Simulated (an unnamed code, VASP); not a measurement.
## One calculation of ReS, two programs

POSCAR

```
ReS
1.0
    0.0000000000      2.4842001446      2.4842001446
    2.4842001446      0.0000000000      2.4842001446
    2.4842001446      2.4842001446      0.0000000000
Re S
1 1
Direct
    0.0000000000      0.0000000000      0.0000000000
    0.5000000000      0.5000000000      0.5000000000
```

Contents of INCAR.step1:

```
  PREC = Accurate
  ENCUT = 520
  ISMEAR = 0
  SIGMA = 0.1
  LREAL = F
  LASPH = T
  NELM = 60
  NBANDS = 14
  GGA = PE
  ALGO = Normal
  EDIFF = 1E-4
  LWAVE = T
  LCHARG = F
```

Contents of INCAR.step2:

```
  PREC = Accurate
  ENCUT = 520
  EDIFF = 1E-7
  ISMEAR = 0
  SIGMA = 0.1
  LREAL = F
  LASPH = T
  NELM = 60
  ALGO = Normal
  ISIF = 2
  LWAVE = F
  LCHARG = F
  METAGGA = R2SCAN
  LMIXTAU = T
  NBANDS = 14
  ISTART = 1
```

Contents of KPOINTS:

```
Automatic mesh
0
Gamma
  14 14 14
```

Input for the unnamed code:

```yaml
crystal:
  lattice:
    - [0.0, 2.4842001446, 2.4842001446]
    - [2.4842001446, 0.0, 2.4842001446]
    - [2.4842001446, 2.4842001446, 0.0]
  atoms:
    - { symbol: Re, position: [0.0, 0.0, 0.0] }
    - { symbol: S, position: [0.5, 0.5, 0.5] }
basis:
  ecutwfc: 500
kpoints:
  mp_grid: { grid: [14, 14, 14] }
hamiltonian:
  xc: r2scan
scf:
  occupations: { method: gaussian, width: 0.1 }
output:
  forces: true
  stress: true
  eigenvalues: true
  write_density: true
  write_potential: true
  elf: true
  volumetric_format: npy
```

Alike in both runs: task single point; functional r2SCAN; k mesh 14 × 14 × 14; occupations gaussian, width 0.1 eV; no spin polarisation.

```csv
,VASP,unnamed code
version,VASP 6.6.1,unnamed code
potentials or method,"VASP PAW PBE potentials, release 64 (Re, S)","scalar-relativistic, plane waves, PAW"
plane-wave cutoff (eV),520,500
valence electrons in the cell,13,21
```

VASP gave:

| Item | Value |
| --- | --- |
| gap on the k mesh at the Fermi level (eV) | none |
| pressure (GPa) | -6.4 |

Estimate the unnamed code's values.

gap on the k mesh at the Fermi level (eV): none; pressure (GPa): -7.5.

VASP's potentials were made for PBE, not for r2SCAN. A gap of «none» marks a metal or a gap that the smearing closes. VASP's potentials hold 13 valence electrons a cell and the unnamed code's 21, so a difference there can come from the potentials and not from the codes.

Neither program's run includes spin-orbit coupling.

Run times:

|  | unnamed code | VASP |
| --- | --- | --- |
| wall time | 8.1 s | not given |
| run on | 1 thread | 1 core |
| processor | virtual AMD Turin (Zen 5) | Intel Xeon 8259CL |
| launch command | `dft run input.yaml --threads 1 --pin off --max-ram 2560MiB --backend cpu --events-out ev --progress --plain --runs-dir out` | `mpirun -np 1 vasp_std > vasp.out` |

Each run was timed once on a host shared with other jobs, which can slow it. A time includes anything else that the run computed. The unnamed code was a development build. These times show the scale of the cost.
